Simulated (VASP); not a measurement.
# MnAs (P6_3/mmc) in VASP: further runs, part 2 of 2

VASP 6.6.1. The steps go on from the part before.

### Step 4. Single point, revPBE, collinear spin, ferromagnetic start

Input file INCAR:

```
  PREC = Accurate
  ENCUT = 520
  EDIFF = 1E-6
  ISMEAR = 0
  SIGMA = 0.05
  LREAL = False
  LASPH = True
  NELM = 150
  ALGO = Normal
  ISIF = 2
  LWAVE = False
  LCHARG = False
  ISPIN = 2
  MAGMOM = 3.5 3.5 0 0
  LORBIT = 11
  LMAXMIX = 4
  GGA = RE
  NBANDS = 30
```

Input file KPOINTS:

```
regular mesh
0
Gamma
  10 10 6
```

Input file POSCAR:

```
MnAs
1.0
    3.6484258572      0.0000000000      0.0000000000
   -1.8242129286      3.1596294762      0.0000000000
    0.0000000000      0.0000000000      5.4961651978
Mn As
2 2
Direct
    0.0000000000      0.0000000000      0.0000000000
    0.0000000000      0.0000000000      0.5000000000
    0.3333333333      0.6666666667      0.2500000000
    0.6666666667      0.3333333333      0.7500000000
```

Potentials or basis: VASP PAW PBE potentials, release 64 (Mn_pv, As).

The run is started by

```console
cat potpaw_PBE.64/Mn_pv/POTCAR potpaw_PBE.64/As/POTCAR > POTCAR
mpirun -np 1 vasp_std > vasp.out
```

OUTCAR:

```text
PREC = Accurate
   ENCUT = 520
   EDIFF = 1E-6
   ISMEAR = 0
   LREAL = False
   LASPH = True
   NELM = 150
   ISIF = 2
   ISPIN = 2
   LORBIT = 11
   GGA = RE

 ion  position               nearest neighbor table
   1  0.000  0.000  0.000-   3 2.51   4 2.51   4 2.51   3 2.51   4 2.51   3 2.51   2 2.75   2 2.75

   2  0.000  0.000  0.500-   3 2.51   4 2.51   4 2.51   3 2.51   4 2.51   3 2.51   1 2.75   1 2.75

   3  0.333  0.667  0.250-   1 2.51   2 2.51   1 2.51   2 2.51   1 2.51   2 2.51
   4  0.667  0.333  0.750-   1 2.51   2 2.51   1 2.51   2 2.51   1 2.51   2 2.51

  LATTYP: Found a hexagonal cell.
 ALAT       =     3.6484258572
 C/A-ratio  =     1.5064483733

  Lattice vectors:

 A1 = (   3.6484258572,   0.0000000000,   0.0000000000)
 A2 = (  -1.8242129286,   3.1596294762,   0.0000000000)
 A3 = (   0.0000000000,   0.0000000000,   5.4961651978)

Analysis of symmetry for initial positions (statically):
[... 1793 lines left out ...]

------------------------ aborting loop because EDIFF is reached ----------------------------------------

  FORCE on cell =-STRESS in cart. coord.  units (eV):
  Direction    XX          YY          ZZ          XY          YZ          ZX
  --------------------------------------------------------------------------------------
  -------------------------------------------------------------------------------------
  Total        1.1890452      1.1890452      1.2368622      0.0000000      0.0000000     -0.0000000
  in kB       30.0682036     30.0682036     31.2773859      0.0000000      0.0000000     -0.0000000
  external PRESSURE =      30.4712644 kB  Pullay stress =       0.0000000 kB

 VOLUME and BASIS-vectors are now :
 -----------------------------------------------------------------------------
  energy-cutoff  :      520.00
  volume of cell :       63.36
      direct lattice vectors                 reciprocal lattice vectors
     3.648425857  0.000000000  0.000000000     0.274090810  0.158246403  0.000000000
    -1.824212929  3.159629476  0.000000000     0.000000000  0.316492806  0.000000000
     0.000000000  0.000000000  5.496165198     0.000000000  0.000000000  0.181945041

 POSITION                                       TOTAL-FORCE (eV/Angst)
 -----------------------------------------------------------------------------------
      0.00000      0.00000      0.00000        -0.000000      0.000000      0.000000
      0.00000      0.00000      2.74808        -0.000000      0.000000      0.000000
     -0.00000      2.10642      1.37404        -0.000000     -0.000000     -0.000000
      1.82421      1.05321      4.12212         0.000000      0.000000     -0.000000
 -----------------------------------------------------------------------------------
    total drift:                               -0.000000      0.000000      0.000000

  FREE ENERGIE OF THE ION-ELECTRON SYSTEM (eV)
  ---------------------------------------------------
  free  energy   TOTEN  =       -26.9166155955 eV

  energy  without entropy=      -26.9133484096  energy(sigma->0) =      -26.91498200

 total charge

# of ion       s       p       d       tot
------------------------------------------
    1        0.291   6.270   5.111  11.672
    2        0.291   6.270   5.111  11.672
    3        1.212   1.541   0.063   2.816
    4        1.212   1.541   0.063   2.816
--------------------------------------------------
tot          3.007  15.622  10.346  28.975

 magnetization (x)

# of ion       s       p       d       tot
------------------------------------------
    1        0.031   0.026   2.868   2.924
    2        0.031   0.026   2.868   2.924
    3       -0.000  -0.131   0.007  -0.124
    4       -0.000  -0.131   0.007  -0.124
--------------------------------------------------
tot          0.060  -0.210   5.750   5.600
```

OSZICAR:

```text
N       E                     dE             d eps       ncg     rms          rms(c)
DAV:   1     0.356337943971E+03    0.35634E+03   -0.19117E+04  6952   0.130E+03
DAV:   2    -0.887451518165E+01   -0.36521E+03   -0.34727E+03  6762   0.384E+02
DAV:   3    -0.289919410719E+02   -0.20117E+02   -0.19654E+02  7766   0.982E+01
DAV:   4    -0.293284751081E+02   -0.33653E+00   -0.33596E+00  7440   0.125E+01
DAV:   5    -0.293326618715E+02   -0.41868E-02   -0.41866E-02  7618   0.152E+00    0.181E+01
DAV:   6    -0.300796560934E+02   -0.74699E+00   -0.23208E+01  7286   0.526E+01    0.199E+01
DAV:   7    -0.268865803643E+02    0.31931E+01   -0.10696E+01  7290   0.366E+01    0.535E+00
DAV:   8    -0.269155459994E+02   -0.28966E-01   -0.51839E-01  7194   0.426E+00    0.283E+00
DAV:   9    -0.269122562578E+02    0.32897E-02   -0.91278E-02  7374   0.250E+00    0.112E+00
DAV:  10    -0.269155836780E+02   -0.33274E-02   -0.12991E-02  7182   0.780E-01    0.485E-01
DAV:  11    -0.269165555237E+02   -0.97185E-03   -0.31171E-03  7378   0.427E-01    0.143E-01
DAV:  12    -0.269166029713E+02   -0.47448E-04   -0.29949E-04  7594   0.129E-01    0.489E-02
DAV:  13    -0.269166136192E+02   -0.10648E-04   -0.34653E-05  7242   0.341E-02    0.177E-02
DAV:  14    -0.269166157910E+02   -0.21718E-05   -0.87905E-06  7346   0.191E-02    0.675E-03
DAV:  15    -0.269166155955E+02    0.19551E-06   -0.10238E-06  5218   0.636E-03
   1 F= -.26916616E+02 E0= -.26914982E+02  d E =-.326719E-02  mag=     5.6899
```

stdout:

```text
POSCAR found type information on POSCAR MnAs
 POSCAR found :  2 types and       4 ions
 scaLAPACK will be used
 -----------------------------------------------------------------------------
|                                                                             |
|                                                                             |
|     You enforced a specific xc type in the INCAR file but a different       |
|     I HOPE YOU KNOW WHAT YOU ARE DOING!                                     |
|                                                                             |
 -----------------------------------------------------------------------------

 LDA part: xc-table for (Slater+PW92), standard interpolation
 POSCAR, INCAR and KPOINTS ok, starting setup
 FFT: planning ... GRIDC
 FFT: planning ... GRID_SOFT
 FFT: planning ... GRID
 WAVECAR not read
 entering main loop
```

Run time: 1.8 min. Hardware: 1 thread of AMD EPYC 9R45 (Zen 5), shared host; peak memory 0.27 GiB.

What came out:

| Property | Result |
| --- | --- |
| Free energy | -26.9166 eV |
| Pressure | 3.0 GPa |
| Net moment | 5.69 μB per cell |
| Site moments | Mn +2.92; As -0.12 μB |
| Valence electrons inside the program's atomic spheres | Mn 11.67; As 2.82 |

Stress tensor (GPa, compression positive):
```
3.01 0.00 0.00
0.00 3.01 0.00
0.00 0.00 3.13
```

Levels at points of the mesh, in eV from the Fermi level:
Spin up:
```
           k point  band 19  band 20  band 21  band 22  band 23  band 24
(0.00, 0.00, 0.00)    -0.11     0.60     0.60     1.80     3.18     3.18
(0.50, 0.00, 0.00)    -1.97    -1.69    -1.48    -0.20     1.43     3.58
(0.00, 0.00, 0.50)    -0.79    -0.79     2.30     2.30     2.30     2.30
(0.50, 0.00, 0.50)    -1.83    -1.83     0.62     0.62     1.69     1.69
```
Spin down:
| k point | band 11 | band 12 | band 13 | band 14 | band 15 | band 16 | band 17 | band 18 | band 19 | band 20 |
| --- | --- | --- | --- | --- | --- | --- | --- | --- | --- | --- |
| (0.00, 0.00, 0.00) | -3.19 | -1.42 | -0.37 | -0.37 | -0.15 | -0.15 | 0.55 | 0.55 | 1.26 | 1.26 |
| (0.50, 0.00, 0.00) | -3.51 | -3.37 | -3.00 | -2.25 | -1.62 | 0.57 | 0.65 | 0.71 | 0.72 | 1.37 |
| (0.00, 0.00, 0.50) | -2.26 | -2.26 | -2.26 | -2.26 | 0.25 | 0.25 | 0.25 | 0.25 | 0.76 | 0.76 |
| (0.50, 0.00, 0.50) | -2.66 | -2.66 | -2.48 | -2.48 | -0.21 | -0.21 | 0.85 | 0.85 | 0.99 | 0.99 |

Caveat: the cell stands under pressure; the PAW data sets were made with another functional, which shifts forces and pressure a little; the run started ferromagnetic, and an antiferromagnetic order may lie lower in energy.
